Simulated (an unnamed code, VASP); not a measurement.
**Ta4H3 in VASP and in the unnamed code**

```
Ta H
1.0
     0.00000    3.97019    3.97019
     3.97019    0.00000    3.97019
     3.97019    3.97019    0.00000
Ta H
4 3
Direct
  0.86871 0.86871 0.86871
  0.86871 0.86871 0.39386
  0.86871 0.39386 0.86871
  0.39386 0.86871 0.86871
  0.00000 0.00000 0.00000
  0.50000 0.50000 0.50000
  0.25000 0.25000 0.25000
```

Alike in both runs: functional PBE; k mesh 4 × 4 × 4; occupations gaussian, width 0.2 eV; no spin polarisation.

The unnamed code relaxed the structure, and its values are those at the end. VASP's run is a single point on that final structure, the one shown.

|  | VASP | unnamed code |
| --- | --- | --- |
| version | VASP 6.6.1 | unnamed code |
| potentials or method | VASP PAW PBE potentials, release 64 (Ta_pv, H) | scalar-relativistic, plane waves, PAW |
| plane-wave cutoff (eV) | 500 | 420 |
| valence electrons in the cell | 47 | 55 |

The unnamed code gave:

| Item | Value |
| --- | --- |
| gap on the k mesh at the Fermi level (eV) | none |
| pressure (GPa) | 0.7 |
| rms of the force components (eV/Å) | 0.048 |

Question: What did VASP give for the same quantities?

Answer: gap on the k mesh at the Fermi level (eV): none; pressure (GPa): 0.8; rms of the force components (eV/Å): 0.059.

A gap of «none» marks a metal or a gap that the smearing closes. VASP's potentials hold 47 valence electrons a cell and the unnamed code's 55, so a difference there can come from the potentials and not from the codes.

Spin-orbit coupling is off throughout.

How long it took:

- unnamed code: 16 s of wall time on 1 thread of an Intel Xeon Platinum 8488C (Sapphire Rapids), started by `dft run input.yaml --threads 1 --pin off --max-ram 2560MiB --backend cpu --events-out ev --progress --plain --runs-dir out`.

Each run was timed once on a host shared with other jobs, which can slow it. The unnamed code's time covers its whole relaxation, of 6 steps. The unnamed code was a development build.
